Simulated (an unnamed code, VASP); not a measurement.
AlN: VASP beside the unnamed code

```
Al N
1.0
     3.24867    0.00000    0.00000
    -1.62433    2.81343    0.00000
     0.00000    0.00000    4.06665
Al N
2 2
Direct
  0.33333 0.66667 0.76094
  0.66667 0.33333 0.26094
  0.33333 0.66667 0.22893
  0.66667 0.33333 0.72893
```

Change from the starting cell: mode 4 frozen in at -0.086 Å, equal normal strain along x, y and z -0.0083.

Alike in both runs: task single point; functional LDA; k mesh 9 × 9 × 6; occupations gaussian, width 0.05 eV; no spin polarisation.

|  | VASP | unnamed code |
| --- | --- | --- |
| version | VASP 6.6.1 | unnamed code |
| potentials or method | VASP PAW LDA potentials, release 64 (Al, N), cutoff 520 eV | scalar-relativistic, plane waves, PAW |
| valence electrons in the cell | 16 | 16 |

The unnamed code gave:

- gap on the k mesh at the Fermi level (eV): 3.88
- least direct gap on the mesh (eV): 3.88
- pressure (GPa): 7.9
- traceless stress, the component that is largest in VASP (GPa): 5.91
- rms of the force components (eV/Å): 0.339

Question: Which values does VASP return?

Answer: gap on the k mesh at the Fermi level (eV): 3.89; least direct gap on the mesh (eV): 3.89; pressure (GPa): 8.6; traceless stress, the component that is largest in VASP (GPa): 5.89; rms of the force components (eV/Å): 0.353.

LDA's correlation is that of Perdew and Zunger in VASP and of Perdew and Wang (1992) in the unnamed code. Atom by atom the forces differ by 0.014 eV/Å (rms over components).

Run times:

- unnamed code: 0.94 s of wall time on 1 thread of an AMD EPYC 9R45 (Zen 5), started by `dft run input.yaml --threads 1 --pin off --max-ram 2048MiB --backend cpu --events-out ev --progress --plain --runs-dir out`.

Each time is that of a single run on a shared host, so it is rough. A run may also have computed things that aren't shown. The unnamed code was a development build.
